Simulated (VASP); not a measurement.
# TaTe (P1) in VASP: further runs

Runs on TaTe. Level: PBEsol+U. Tasks: single point.

Program: VASP 6.6.1. These are calculated values, not measurements. Logs are shortened: lines on timing, memory, paths and dates and some standing lists are left out, and cuts for length are marked.

## (1) The cell of the first run

The typed cell holds 2 atoms: a = 3.617 Å, b = 3.617 Å, c = 3.617 Å, α = 90.00°, β = 90.00°, γ = 90.00°.

## (2) Single point, PBEsol+U

INCAR

```
PREC = Accurate
ENCUT = 500
EDIFF = 1E-6
ISMEAR = 1
SIGMA = 0.05
LREAL = False
LASPH = True
NELM = 200
ALGO = Normal
ISIF = 2
LWAVE = False
LCHARG = True
LMAXMIX = 4
LDAU = True
LDAUTYPE = 2
LDAUL = 2 -1
LDAUU = 8 0
LDAUJ = 0 0
LDAUPRINT = 1
GGA = PS
LELF = True
LVHAR = True
NBANDS = 16
GGA_COMPAT = False
```

KPOINTS

```
Automatic mesh
0
Gamma
  5 5 5
```

POSCAR

```
TaTe
1.0
    3.6169455900      0.0000000000      0.0000000000
    0.0000000000      3.6169455900      0.0000000000
    0.0000000000      0.0000000000      3.6169455900
Ta Te
1 1
Direct
   -0.0055980000      0.0032170000     -0.0009000000
    0.5081290000      0.5077520000      0.4998350000
```

Potentials or basis: VASP PAW PBE potentials, release 64 (Ta_pv, Te).

Run with:

```sh
$ cat potpaw_PBE.64/Ta_pv/POTCAR potpaw_PBE.64/Te/POTCAR > POTCAR
$ mpirun -np 1 vasp_std > vasp.out
```

OUTCAR:

```text
PREC = Accurate
   ENCUT = 500
   EDIFF = 1E-6
   ISMEAR = 1
   LREAL = False
   LASPH = True
   NELM = 200
   ISIF = 2
   GGA = PS

 ion  position               nearest neighbor table
   1  0.994  0.003  0.999-   2 3.09   2 3.10   2 3.11   2 3.12   2 3.15   2 3.15   2 3.17   2 3.17

   2  0.508  0.508  0.500-   1 3.09   1 3.10   1 3.11   1 3.12   1 3.15   1 3.15   1 3.17   1 3.17

  LATTYP: Found a simple cubic cell.
 ALAT       =     3.6169455900

  Lattice vectors:

 A1 = (   3.6169455900,   0.0000000000,   0.0000000000)
 A2 = (   0.0000000000,   3.6169455900,   0.0000000000)
 A3 = (   0.0000000000,   0.0000000000,   3.6169455900)

Analysis of symmetry for initial positions (statically):
=====================================================================
 Subroutine PRICEL returns:
 Original cell was already a primitive cell.

 Routine SETGRP: Setting up the symmetry group for a
 simple cubic supercell.

 Subroutine GETGRP returns: Found  1 space group operations
 (whereof  1 operations were pure point group operations)
 out of a pool of 48 trial point group operations.

The static configuration has the point symmetry C_1 .

Analysis of symmetry for dynamics (positions and initial velocities):
=====================================================================
 Subroutine PRICEL returns:
 Original cell was already a primitive cell.

 Routine SETGRP: Setting up the symmetry group for a
 simple cubic supercell.

 Subroutine GETGRP returns: Found  1 space group operations
 (whereof  1 operations were pure point group operations)
 out of a pool of 48 trial point group operations.

The dynamic configuration has the point symmetry C_1 .

 Subroutine INISYM returns: Found  1 space group operations
 (whereof  1 operations are pure point group operations),
 and found     1 'primitive' translations

----------------------------------------------------------------------------------------

                                     Primitive cell

  volume of cell :      47.3180

  direct lattice vectors                    reciprocal lattice vectors
     3.616945590  0.000000000  0.000000000     0.276476374  0.000000000  0.000000000
     0.000000000  3.616945590  0.000000000     0.000000000  0.276476374  0.000000000
     0.000000000  0.000000000  3.616945590     0.000000000  0.000000000  0.276476374

  length of vectors
     3.616945590  3.616945590  3.616945590     0.276476374  0.276476374  0.276476374

  position of ions in fractional coordinates (direct lattice)
     0.994402000  0.003217000  0.999100000
     0.508129000  0.507752000  0.499835000

  ion indices of the primitive-cell ions
   primitive index   ion index
                 1           1
                 2           2

----------------------------------------------------------------------------------------

 KPOINTS: Automatic mesh

Automatic generation of k-mesh.
 Grid dimensions read from file:
 generate k-points for:    5    5    5

 Generating k-lattice:

  Cartesian coordinates                     Fractional coordinates (reciprocal lattice)
     0.055295275  0.000000000  0.000000000     0.200000000  0.000000000  0.000000000
     0.000000000  0.055295275  0.000000000     0.000000000  0.200000000  0.000000000
     0.000000000  0.000000000  0.055295275     0.000000000  0.000000000  0.200000000

  Length of vectors
     0.055295275  0.055295275  0.055295275

  Shift w.r.t. Gamma in fractional coordinates (k-lattice)
     0.000000000  0.000000000  0.000000000

 Subroutine IBZKPT returns following result:
 ===========================================

 Found     63 irreducible k-points:

 Following reciprocal coordinates:
            Coordinates               Weight
  0.000000  0.000000  0.000000      1.000000
  0.200000  0.000000  0.000000      2.000000
  0.000000  0.200000  0.000000      2.000000
  0.000000  0.000000  0.200000      2.000000
  0.400000  0.000000  0.000000      2.000000
  0.000000  0.400000  0.000000      2.000000
[... 16 lines left out ...]
  0.000000 -0.200000  0.400000      2.000000
  0.400000 -0.200000  0.000000      2.000000
 [... further k-points ...]
   k-points           NKPTS =     63   k-points in BZ     NKDIM =     63   number of bands    NBANDS=     16
   number of dos      NEDOS =    301   number of ions     NIONS =      2
   total plane-waves  NPLWV =  21952
   dimension x,y,z NGX =    28 NGY =   28 NGZ =   28
   dimension x,y,z NGXF=    56 NGYF=   56 NGZF=   56
   ions per type =               1   1
   NGX,Y,Z   is equivalent  to a cutoff of  12.87, 12.87, 12.87 a.u.
   NGXF,Y,Z  is equivalent  to a cutoff of  25.74, 25.74, 25.74 a.u.
 SYSTEM =  unknown system
   PREC   = accura    normal or accurate (medium, high low for compatibility)
   ISTART =      0    job   : 0-new  1-cont  2-samecut
   ICHARG =      2    charge: 1-file 2-atom 10-const
   ISPIN  =      1    spin polarized calculation?
   LNONCOLLINEAR =      F non collinear calculations
   LSORBIT =      F    spin-orbit coupling
   LASPH  =      T    aspherical Exc in radial PAW
   ENCUT  =  500.0 eV  36.75 Ry    6.06 a.u.   6.59  6.59  6.59*2*pi/ulx,y,z
   NELM   =    200;   NELMIN=  2; NELMDL= -5     # of ELM steps
   EDIFF  = 0.1E-05   stopping-criterion for ELM
   LREAL  =      F    real-space projection
   EDIFFG = 0.1E-04   stopping-criterion for IOM
   NSW    =      0    number of steps for IOM
   IBRION =     -1    ionic relax: 0-MD 1-quasi-New 2-CG
   NFREE  =      0    steps in history (QN), initial steepest desc. (CG)
   ISIF   =      2    stress and relaxation
   ISYM   =      2    0-nonsym 1-usesym 2-fastsym
   POTIM  = 0.5000    time-step for ionic-motion
   TEBEG  =    0.0;   TEEND  =   0.0 temperature during run
   PSTRESS=    0.0 pullay stress
   NELECT =      17.0000    total number of electrons
   NUPDOWN=      -1.0000    fix difference up-down
   EMIN   =  10.00;   EMAX   =-10.00  energy-range for DOS
   EFERMI =   0.00;   METHOD = LEGACY
   ISMEAR =     1;   SIGMA  =   0.05  broadening in eV -4-tet -1-fermi 0-gaus
   EFERMI_NEDOS =   21; number of points for ismear=-14 and -15
   IALGO  =     38    algorithm
   IMIX   =      4    mixing-type and parameters
     AMIX     =   0.40;   BMIX     =  1.00
     AMIX_MAG =   1.60;   BMIX_MAG =  1.00
  volume/ion in A,a.u.               =      23.66       159.66
  Fermi-wavevector in a.u.,A,eV,Ry     =   1.163811  2.199284 18.428496  1.354456
  Thomas-Fermi vector in A             =   2.300356
   LORBIT       =      0    0 simple, 1 ext, 2 COOP (PROOUT), +10 PAW based schemes
 LDA+U is selected, type is set to LDAUTYPE =  2
   angular momentum for each species LDAUL =     2   -1
   U (eV)           for each species LDAUU =   8.0  0.0
   J (eV)           for each species LDAUJ =   0.0  0.0
   GGA     = PS    functional components
   LHFCALC =     F    Hartree Fock is set to
   AEXX    =    0.0000 exact exchange contribution
   IVDW    =     0    specifies the selected vdW correction
   LEPSILON=     F    determine dielectric tensor
   LRPA    =     F    only Hartree local field effects (RPA)
 non-spin polarized calculation
 Methfessel and Paxton  Order N= 1 SIGMA  =   0.05
  energy-cutoff  :      500.00
  volume of cell :       47.32
 maximum number of plane-waves:      1217
 NGX is ok and might be reduce to    28
   NGX = 13   NGY = 13   NGZ = 13

atom =   1  type =  1  l = 2

 onsite density matrix

spin component  1

  0.1241 -0.0004 -0.0012 -0.0000  0.0008
 -0.0004  0.1313  0.0001 -0.0020 -0.0002
 -0.0012  0.0001  0.2648 -0.0000 -0.0002
 -0.0000 -0.0020 -0.0000  0.1247  0.0003
  0.0008 -0.0002 -0.0002  0.0003  0.2651

spin component  2

  0.1241 -0.0004 -0.0012 -0.0000  0.0008
 -0.0004  0.1313  0.0001 -0.0020 -0.0002
 -0.0012  0.0001  0.2648 -0.0000 -0.0002
 -0.0000 -0.0020 -0.0000  0.1247  0.0003
  0.0008 -0.0002 -0.0002  0.0003  0.2651

 occupancies and eigenvectors

  o =  0.1239  v =  0.8003  0.2017  0.0066  0.5646 -0.0057  0.0000  0.0000  0.0000  0.0000  0.0000      0.0000  0.0000  0.0000  0.0000  0.0000  0.0000  0.0000  0.0000  0.0000  0.0000
  o =  0.1239  v =  0.0000  0.0000  0.0000  0.0000  0.0000  0.8003  0.2017  0.0066  0.5646 -0.0057      0.0000  0.0000  0.0000  0.0000  0.0000  0.0000  0.0000  0.0000  0.0000  0.0000
  o =  0.1242  v =  0.5975 -0.1909  0.0050 -0.7788 -0.0018  0.0000  0.0000  0.0000  0.0000  0.0000      0.0000  0.0000  0.0000  0.0000  0.0000  0.0000  0.0000  0.0000  0.0000  0.0000
  o =  0.1242  v =  0.0000  0.0000  0.0000  0.0000  0.0000  0.5975 -0.1909  0.0050 -0.7788 -0.0018      0.0000  0.0000  0.0000  0.0000  0.0000  0.0000  0.0000  0.0000  0.0000  0.0000
  o =  0.1319  v =  0.0493 -0.9607  0.0011  0.2733 -0.0024  0.0000  0.0000  0.0000  0.0000  0.0000      0.0000  0.0000  0.0000  0.0000  0.0000  0.0000  0.0000  0.0000  0.0000  0.0000
  o =  0.1319  v =  0.0000  0.0000  0.0000  0.0000  0.0000  0.0493 -0.9607  0.0011  0.2733 -0.0024      0.0000  0.0000  0.0000  0.0000  0.0000  0.0000  0.0000  0.0000  0.0000  0.0000
  o =  0.2647  v =  0.0054 -0.0001 -0.9188 -0.0008 -0.3948  0.0000  0.0000  0.0000  0.0000  0.0000      0.0000  0.0000  0.0000  0.0000  0.0000  0.0000  0.0000  0.0000  0.0000  0.0000
  o =  0.2647  v =  0.0000  0.0000  0.0000  0.0000  0.0000  0.0054 -0.0001 -0.9188 -0.0008 -0.3948      0.0000  0.0000  0.0000  0.0000  0.0000  0.0000  0.0000  0.0000  0.0000  0.0000
  o =  0.2652  v =  0.0000  0.0000  0.0000  0.0000  0.0000 -0.0086  0.0016  0.3947 -0.0023 -0.9188      0.0000  0.0000  0.0000  0.0000  0.0000  0.0000  0.0000  0.0000  0.0000  0.0000
  o =  0.2652  v = -0.0086  0.0016  0.3947 -0.0023 -0.9188  0.0000  0.0000  0.0000  0.0000  0.0000      0.0000  0.0000  0.0000  0.0000  0.0000  0.0000  0.0000  0.0000  0.0000  0.0000

 number of electron      17.0000002 magnetization

 Free energy of the ion-electron system (eV)
  ---------------------------------------------------
  ext. energy  EPLUGINS =         0.00000000
  ---------------------------------------------------
  free energy    TOTEN  =        -8.77885897 eV

  energy without entropy =       -8.77802810  energy(sigma->0) =       -8.77858201

 E-fermi :   8.4323     XC(G=0): -11.2460

 val. band max:        8.3014990962   @ k =  -0.4000   0.4000   0.4000
 cond. band min:       8.4375872074   @ k =  -0.4000   0.4000   0.2000
 fundamental gap:      0.1360881112
 Fermi energy:         8.4322640834

 k-point     1 :       0.0000    0.0000    0.0000
  band No.  band energies     occupation
      1     -29.3456      2.00000
      2     -29.3342      2.00000
      3     -29.3332      2.00000
      4      -5.8087      2.00000
      5       5.7476      2.00000
      6       5.7970      2.00000
[... 8 lines left out ...]
     15      15.7493      0.00000
     16      18.2835      0.00000

 k-point     2 :       0.2000    0.0000    0.0000
  band No.  band energies     occupation
      1     -29.3680      2.00000
      2     -29.3323      2.00000
      3     -29.3311      2.00000
      4      -5.4137      2.00000
      5       3.1100      2.00000
      6       5.9970      2.00000
[... 8 lines left out ...]
     15      16.7869      0.00000
     16      17.7130      0.00000

 k-point     3 :       0.0000    0.2000    0.0000
  band No.  band energies     occupation
      1     -29.3572      2.00000
      2     -29.3430      2.00000
      3     -29.3313      2.00000
      4      -5.4131      2.00000
      5       3.1067      2.00000
      6       5.9378      2.00000
[... 8 lines left out ...]
     15      16.8204      0.00000
     16      17.7057      0.00000

 k-point     4 :       0.0000    0.0000    0.2000
  band No.  band energies     occupation
      1     -29.3560      2.00000
      2     -29.3435      2.00000
      3     -29.3319      2.00000
      4      -5.4131      2.00000
      5       3.1064      2.00000
      6       5.9320      2.00000
[... 8 lines left out ...]
     15      16.8245      0.00000
     16      17.7080      0.00000
[... 324 lines left out ...]
 k-point    22 :       0.4000    0.0000    0.2000
  band No.  band energies     occupation
      1     -29.4016      2.00000
      2     -29.3500      2.00000
      3     -29.3271      2.00000
      4      -4.2874      2.00000
      5       1.0818      2.00000
      6       4.3019      2.00000
[... 8 lines left out ...]
     15      15.1192      0.00000
     16      15.5651      0.00000

 k-point    23 :       0.0000   -0.2000    0.4000
  band No.  band energies     occupation
      1     -29.3897      2.00000
      2     -29.3512      2.00000
      3     -29.3379      2.00000
      4      -4.2856      2.00000
      5       1.0740      2.00000
      6       4.2997      2.00000
[... 8 lines left out ...]
     15      15.1165      0.00000
     16      15.5709      0.00000

 k-point    24 :       0.4000   -0.2000    0.0000
  band No.  band energies     occupation
      1     -29.4016      2.00000
      2     -29.3509      2.00000
      3     -29.3263      2.00000
      4      -4.2874      2.00000
      5       1.0819      2.00000
      6       4.3032      2.00000
[... 8 lines left out ...]
     15      15.1208      0.00000
     16      15.5655      0.00000

 [... further k-points ...]

------------------------ aborting loop because EDIFF is reached ----------------------------------------

  FORCE on cell =-STRESS in cart. coord.  units (eV):
  Direction    XX          YY          ZZ          XY          YZ          ZX
  --------------------------------------------------------------------------------------
  -------------------------------------------------------------------------------------
  Total       -3.7533379     -3.6772219     -3.6677678     -0.0243160     -0.0003414     -0.0060861
  in kB     -127.0873485   -124.5100746   -124.1899593     -0.8233342     -0.0115591     -0.2060733
  external PRESSURE =    -125.2624608 kB  Pullay stress =       0.0000000 kB

 VOLUME and BASIS-vectors are now :
 -----------------------------------------------------------------------------
  energy-cutoff  :      500.00
  volume of cell :       47.32
      direct lattice vectors                 reciprocal lattice vectors
     3.616945590  0.000000000  0.000000000     0.276476374  0.000000000  0.000000000
     0.000000000  3.616945590  0.000000000     0.000000000  0.276476374  0.000000000
     0.000000000  0.000000000  3.616945590     0.000000000  0.000000000  0.276476374

 POSITION                                       TOTAL-FORCE (eV/Angst)
 -----------------------------------------------------------------------------------
      3.59670      0.01164      3.61369         0.090118      0.033604      0.005672
      1.83787      1.83651      1.80788        -0.090118     -0.033604     -0.005672
 -----------------------------------------------------------------------------------
    total drift:                               -0.000003     -0.000140      0.000045

  FREE ENERGIE OF THE ION-ELECTRON SYSTEM (eV)
  ---------------------------------------------------
  free  energy   TOTEN  =        -8.7788589721 eV

  energy  without entropy=       -8.7780280989  energy(sigma->0) =       -8.77858201
```

It took 30 s on 1 thread of Intel Xeon 6975P-C (Granite Rapids), shared host; peak memory 0.18 GiB.

Results:

```yaml
Free_energy: -8.7789 eV
Pressure: -12.5 GPa
Largest_force: 0.096 eV/Å
```

Forces in eV/Å, atoms in the order of the input:
```
Ta   0.090  0.034  0.006
Te  -0.090 -0.034 -0.006
```

Stress tensor (GPa, compression positive):
```
-12.71  -0.08  -0.02
 -0.08 -12.45   0.00
 -0.02   0.00 -12.42
```

Eigenvalues of the final occupation matrices:
| site | spin | trace | eigenvalues |
| --- | --- | --- | --- |
| site 1 d | 1 | 0.91 | 0.12 0.12 0.13 0.26 0.27 |
| site 1 d | 2 | 0.91 | 0.12 0.12 0.13 0.26 0.27 |

Caveat: the PAW data sets were made with another functional, which shifts forces and pressure a little; spin-orbit coupling is left out, which moves the levels of the heavy elements; U without spin polarisation on a metal has little footing; the U is typed as a test and isn't derived for this compound.

## (3) Single point, PBEsol+U

INCAR

```
ALGO = Normal ; EDIFF = 1E-6
ENCUT = 500 ; GGA = PS
GGA_COMPAT = F ; ISIF = 2
ISMEAR = 1 ; LASPH = T
LCHARG = F ; LDAU = T
LDAUJ = 0 0 ; LDAUL = 2 -1
LDAUPRINT = 1 ; LDAUTYPE = 2
LDAUU = 8 0 ; LMAXMIX = 4
LREAL = F ; LWAVE = F
NBANDS = 16 ; NELM = 200
PREC = Accurate ; SIGMA = 0.025
```

KPOINTS

```
k-points
0
Gamma
  5 5 5
```

POSCAR is that of step 2.

Potentials or basis: VASP PAW PBE potentials, release 64 (Ta_pv, Te).

Run with:

```sh
$ cat potpaw_PBE.64/Ta_pv/POTCAR potpaw_PBE.64/Te/POTCAR > POTCAR
$ mpirun -np 1 vasp_std > vasp.out
```

It took 29 s on 1 thread of Intel Xeon 6975P-C (Granite Rapids), shared host; peak memory 0.18 GiB.

The run converged. Its results:

```yaml
Free_energy: -8.7791 eV
Pressure: -12.5 GPa
Largest_force: 0.097 eV/Å
```

Forces on the atoms (eV/Å):
```
Ta   0.095  0.022  0.003
Te  -0.095 -0.022 -0.003
```

Stress tensor (GPa, compression positive):
```
-12.78   0.58   0.11
  0.58 -12.46   0.01
  0.11   0.01 -12.23
```

Levels at points of the mesh, in eV from the Fermi level:
```tsv
k point	band 4	band 5	band 6	band 7	band 8	band 9	band 10	band 11	band 12	band 13
(0.00, 0.00, 0.00)	-14.24	-2.69	-2.63	-2.06	-2.05	-2.00	-0.50	1.51	1.61	1.62
```

Eigenvalues of the final occupation matrices:
```csv
site,spin,trace,eigenvalues
site 1 d,1,0.91,0.12 0.12 0.14 0.26 0.27
site 1 d,2,0.91,0.12 0.12 0.14 0.26 0.27
```

Caveat: the PAW data sets were made with another functional, which shifts forces and pressure a little; spin-orbit coupling is left out, which moves the levels of the heavy elements; U without spin polarisation on a metal has little footing; the U is typed as a test and isn't derived for this compound.
